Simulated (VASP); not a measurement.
## Pb: relaxation of cell and atoms with PBEsol

The system is Pb.

```xyz
2
Lattice="3.5000 0.0000 0.0000 -1.7500 3.0311 0.0000 0.0000 0.0000 5.7155" Properties=species:S:1:pos:R:3 pbc="T T T"
Pb    0.0000    2.0207    1.4289
Pb    1.7500    1.0104    4.2866
```

This isn't the form of Pb at room conditions, which is fcc.

```
Program                : VASP 6.6.1
Task                   : relaxation of cell and atoms
Functional             : PBEsol
Potentials or basis    : VASP PAW PBE potentials, release 64 (Pb_d)
Cutoff                 : 500 eV
k mesh                 : 7 × 7 × 4
Occupations            : methfessel-paxton, width 0.1 eV
Spin                   : no spin polarisation
Dipole correction      : no
Further INCAR settings : ALGO = Normal; EDIFF = 1e-07; IBRION = 2; EDIFFG = -0.03; NSW = 50; ISIF = 3
```

```json
{
  "Relaxed volume": "29.70 Å³/atom",
  "Relaxed cell": "a = 3.510 Å, b = 3.510 Å, c = 5.566 Å, α = 90.00°, β = 90.00°, γ = 120.00°",
  "Space group after relaxing (to 0.1 Å)": "P6_3/mmc (No. 194)",
  "Energy gained by relaxing": "6.7 meV/atom",
  "Ionic steps": "4",
  "Pressure after relaxing": "0.0 GPa",
  "Band gap on the k mesh": "zero (bands 14 and 15 overlap by 6.33 eV)"
}
```

Stress tensor (GPa, compression positive):
```
 0.00  0.00  0.00
 0.00  0.00  0.00
 0.00  0.00 -0.08
```

Step by step:
```
step  energy change (eV)  largest force (eV/Å)  pressure (GPa)  volume (Å³)
   1              0.0000                0.0000           -0.96        60.63
   2             -0.0126                0.0000            0.27        59.05
   3             -0.0126                0.0000            0.29        59.02
   4             -0.0134                0.0000           -0.02        59.39
```

Final structure:
```
Pb
1.0
     3.51006    0.00000    0.00000
    -1.75503    3.03980    0.00000
     0.00000    0.00000    5.56637
Pb
2
Direct
  0.33333 0.66667 0.25000
  0.66667 0.33333 0.75000
```

Levels at points of the mesh, in eV from the Fermi level:
| k point | band 12 | band 13 | band 14 | band 15 | band 16 | band 17 |
| --- | --- | --- | --- | --- | --- | --- |
| (0.00, 0.00, 0.00) | -7.97 | -4.32 | 5.26 | 5.26 | 7.18 | 7.18 |
| (0.00, 0.00, 0.50) | -10.70 | 1.05 | 1.05 | 6.18 | 6.18 | 6.18 |

Run time: 70 s on 1 thread of Intel Xeon 8481C (shared host), peak memory 0.19 GiB.

Caveat: the PAW data sets were made with another functional, which shifts forces and pressure a little; spin-orbit coupling is left out, which moves the levels of the heavy elements.
